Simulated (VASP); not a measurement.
The system is KNbO3.

```
CELL_PARAMETERS angstrom
3.99600 0.00000 0.00000
0.00000 3.99600 0.00000
0.00000 0.00000 4.06300
ATOMIC_POSITIONS crystal
K 0.00000 0.00000 0.01800
Nb 0.50000 0.50000 0.50000
O 0.50000 0.50000 0.04400
O 0.50000 0.00000 0.54000
O 0.00000 0.50000 0.54000
```

Base run:

| Quantity | Value |
| --- | --- |
| Program | VASP 6.6.1 |
| Functional | RPBE |
| Potentials or basis | VASP PAW PBE potentials, release 64 (K_sv, Nb_sv, O) |
| Cutoff | 600 eV |
| k mesh | 6 × 6 × 6 |
| Occupations | gaussian, width 0.01 eV |
| Spin | no spin polarisation |

Its results: band gap on the k mesh 1.60 eV (least direct gap 2.45 eV); pressure 7.1 GPa; largest force 0.131 eV/Å.

Task: The run is repeated on the same cell with these changes: functional from RPBE to BLYP. What comes out?

Result: Band gap on the k mesh 1.62 eV (least direct gap 2.47 eV); pressure 8.0 GPa; largest force 0.401 eV/Å.

Caveats: the cell stands under pressure; the PAW data sets were made with another functional, which shifts forces and pressure a little.

A k mesh can miss the band edges.

Wall time of the runs with 5 atoms in the input: RPBE single point, 29 s; BLYP single point, 39 s. They ran on one MPI rank of Intel Xeon 6975P-C (Granite Rapids). Launch command: `mpirun -np 1 vasp_std > vasp.out`. Each time covers all that its run computed. The hosts were shared, so the times are rough.
